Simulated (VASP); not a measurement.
ZnF2: single point with PBE

Crystal: ZnF2.

```
CELL_PARAMETERS angstrom
0.00000 2.43304 2.43304
2.43304 0.00000 2.43304
2.43304 2.43304 0.00000
ATOMIC_POSITIONS crystal
Zn 0.00000 0.00000 0.00000
F 0.25000 0.25000 0.25000
F 0.75000 0.75000 0.75000
```

- Program: VASP 6.6.1
- Task: single point
- Functional: PBE
- Potentials or basis: VASP PAW PBE potentials, release 64 (Zn, F)
- Cutoff: 600 eV
- k mesh: 8 × 8 × 8
- Occupations: gaussian, width 0.01 eV
- Spin: no spin polarisation

- Pressure: 20.3 GPa
- Band gap on the k mesh: 3.86 eV (least direct gap 4.45 eV)

Levels at points of the mesh, in eV from the valence-band top:
```tsv
k point	band 9	band 10	band 11	band 12	band 13	band 14	band 15	band 16	band 17	band 18
(0.00, 0.00, 0.00)	-1.43	-1.43	-0.59	-0.59	-0.59	3.86	13.00	13.00	13.00	19.13
(0.50, 0.00, 0.00)	-2.78	-2.78	-2.57	-0.50	-0.50	8.33	10.50	15.57	15.57	19.84
(0.50, 0.50, 0.00)	-2.62	-2.57	-0.65	-0.12	-0.12	8.61	10.97	12.74	16.17	16.17
```

Run time: 25 s on 1 thread of Intel(R) Xeon(R) Platinum 8259CL CPU @ 2.50GHz (Skylake/Cascade Lake) (shared host), peak memory 0.16 GiB.

Caveat: the cell stands under pressure. A k mesh can miss the band edges.
